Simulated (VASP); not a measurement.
Runs of VASP 6.6.1 on TlS. The structure is that of space group Pm-3m (No. 221), or close to it. The cells are those of the table. 

```tsv
task	cell	cutoff (eV)	gap on the mesh (eV)	pressure (GPa)
relaxation of cell and atoms	relaxed to 20 GPa from a = 3.596 Å, 2 atoms	600	none	20.0
relaxation of cell and atoms	relaxed to 10 GPa from a = 3.596 Å, 2 atoms	600	none	10.0
relaxation of cell and atoms	relaxed to 5 GPa from a = 3.596 Å, 2 atoms	600	none	5.0
single point	a = 3.266 Å, 2 atoms	520	none	20.2
single point	a = 3.403 Å, 2 atoms	520	none	5.0
relaxation of cell and atoms	relaxed from a = 3.596 Å, 2 atoms	600	none	0.0
single point	a = 3.478 Å, 2 atoms	520	none	-0.1
single point	a = 3.348 Å, 2 atoms	520	none	(a)
```

Alike in all rows: level LDA; potentials or basis VASP PAW LDA potentials, release 64 (Tl_d, S); no spin polarisation; k mesh 8 × 8 × 8; smearing methfessel-paxton 0.1 eV.

Problem. Fill in the values left out.

Solution. (a) 10.1.

Caveats: spin-orbit coupling is left out, which moves the levels of the heavy elements; an odd number of electrons without spin polarisation forces a metal; a magnetic or distorted state may lie lower; the cell is relaxed towards a set pressure, so the run minimises the enthalpy, not the energy (at least some runs); the cell stands under pressure (at least some runs); the highest band is partly filled, so the run has too few bands (at least some runs).

A k mesh can miss the band edges, and the runs leave out spin-orbit coupling on Tl.

A gap of «none» marks levels without a gap at the run's occupations.

Wall times with 2 atoms in the input: LDA single point (4 runs), 7.1 to 19 s each; LDA cell relaxation (4 runs), 48 s to 1.8 min each. They ran on one MPI rank of Intel Xeon 8481C. Launch command: `mpirun -np 1 vasp_std > vasp.out`. This isn't a like-for-like benchmark. The hosts were shared, so the times are rough.
